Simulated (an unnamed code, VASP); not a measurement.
## One calculation of Al3Os, two programs

Contents of INCAR:

```
PREC = Accurate ; ENCUT = 600
EDIFF = 1E-7 ; ISMEAR = 0
SIGMA = 0.1 ; LREAL = F
LASPH = T ; NELM = 60
ALGO = Fast ; ISIF = 3
LWAVE = F ; LCHARG = F
GGA = PE ; IBRION = 2
NSW = 100 ; EDIFFG = -0.01
```

The input KPOINTS:

```
Automatic mesh
0
Gamma
  18 18 18
```

POSCAR

```
Al3Os
1.0
   -1.8725153904      1.8725153904      4.1827616513
    1.8725153904     -1.8725153904      4.1827616513
    1.8725153904      1.8725153904     -4.1827616513
Al Os
3 1
Direct
    0.5000000000      0.5000000000      0.0000000000
    0.2500000000      0.7500000000      0.5000000000
    0.7500000000      0.2500000000      0.5000000000
    0.0000000000      0.0000000000      0.0000000000
```

Input for the unnamed code:

```yaml
crystal:
  lattice:
    - [-1.8725153904, 1.8725153904, 4.1827616513]
    - [1.8725153904, -1.8725153904, 4.1827616513]
    - [1.8725153904, 1.8725153904, -4.1827616513]
  atoms:
    - { symbol: Al, position: [0.5, 0.5, 0.0] }
    - { symbol: Al, position: [0.25, 0.75, 0.5] }
    - { symbol: Al, position: [0.75, 0.25, 0.5] }
    - { symbol: Os, position: [0.0, 0.0, 0.0] }
basis:
  ecutwfc: 420
kpoints:
  mp_grid: { grid: [18, 18, 18] }
hamiltonian:
  xc: pbe
scf:
  occupations: { method: gaussian, width: 0.1 }
output:
  forces: true
  stress: true
  eigenvalues: true
  write_density: true
  write_potential: true
  elf: true
  volumetric_format: npy
relax:
  adjacent_minimum: "off"
  f_tol: 0.01
  max_steps: 80
  cell: { stress_tol: 0.05 }
```

Alike in both runs: task relaxation of cell and atoms; functional PBE; k mesh 18 × 18 × 18; occupations gaussian, width 0.1 eV; no spin polarisation.

|  | VASP | unnamed code |
| --- | --- | --- |
| version | VASP 6.6.1 | unnamed code |
| potentials or method | VASP PAW PBE potentials, release 64 (Al, Os) | scalar-relativistic, plane waves, PAW |
| plane-wave cutoff (eV) | 600 | 420 |
| valence electrons in the cell | 17 | 25 |

|  | VASP | unnamed code | unnamed code less VASP |
| --- | --- | --- | --- |
| gap on the k mesh at the Fermi level, each at its own relaxed structure (eV) | none | none | - |
| relaxed volume (Å³/atom) | 14.52 | 14.52 | +0.002 |
| relaxed length of the cell vector where the two differ most in proportion (Å) | 4.727 | 4.727 | -0.0002 |

A gap of «none» marks a metal or a gap that the smearing closes. VASP's potentials hold 17 valence electrons a cell and the unnamed code's 25, so a difference there can come from the potentials and not from the codes.

Neither program's run includes spin-orbit coupling.

Run times:

- unnamed code: 258 s of wall time on 1 thread of an Arm Neoverse V1, started by `dft run input.yaml --threads 1 --pin off --max-ram 2560MiB --backend cpu --events-out ev --progress --plain --runs-dir out`.

Each time is that of a single run on a shared host, so it is rough. The unnamed code's time covers its whole relaxation, of 8 steps. The unnamed code was a development build. These times show the scale of the cost.
